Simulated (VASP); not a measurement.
NbAgAs2: single point with PBE

The system is NbAgAs2.

```
Nb Ag As
1.0
     3.39275    0.00000    0.00000
     0.00000    3.39275    0.00000
     0.00000    0.00000    6.23030
Nb Ag As
1 1 2
Direct
  0.00000 0.00000 0.50000
  0.00000 0.00000 0.00000
  0.50000 0.50000 0.27887
  0.50000 0.50000 0.72113
```

The cell was built from a structure type or drawn by symmetry, and may not be a known phase.

```json
{
  "Program": "VASP 6.6.1",
  "Task": "single point",
  "Functional": "PBE",
  "Potentials or basis": "VASP PAW PBE potentials, release 64 (Nb_sv, Ag, As)",
  "Cutoff": "520 eV",
  "k mesh": "14 × 14 × 8",
  "Occupations": "gaussian, width 0.1 eV",
  "Spin": "no spin polarisation",
  "Dipole correction": "no",
  "Further INCAR settings": "ALGO = Fast; EDIFF = 1e-06; NBANDS = 25"
}
```

The pressure is 0.0 GPa, the largest force is 0.007 eV/Å and the band gap on the k mesh is zero (bands 17 and 18 overlap by 1.23 eV).

Forces in eV/Å, atoms in the order of the input:
```
Nb   0.000  0.000  0.000
Ag   0.000  0.000  0.000
As   0.000  0.000 -0.007
As   0.000  0.000  0.007
```

Levels at points of the mesh, in eV from the Fermi level:
```csv
k point,band 15,band 16,band 17,band 18,band 19,band 20
"(0.00, 0.00, 0.00)",-0.68,-0.19,-0.19,1.30,1.50,1.85
"(0.50, 0.00, 0.00)",-2.08,-1.69,0.53,0.92,2.10,2.62
"(0.50, 0.50, 0.00)",-2.66,-1.76,-0.37,2.91,2.91,2.94
"(0.00, 0.00, 0.50)",-1.35,-1.35,0.64,0.64,1.29,1.53
"(0.50, 0.00, 0.50)",-1.94,-1.13,-0.99,0.73,2.27,2.68
"(0.50, 0.50, 0.50)",-2.22,-2.22,-0.48,1.34,1.90,2.03
```

Wall time 6.9 min on 1 thread of Intel(R) Xeon(R) Platinum 8488C (Sapphire Rapids), on a shared host, peak memory 0.45 GiB.
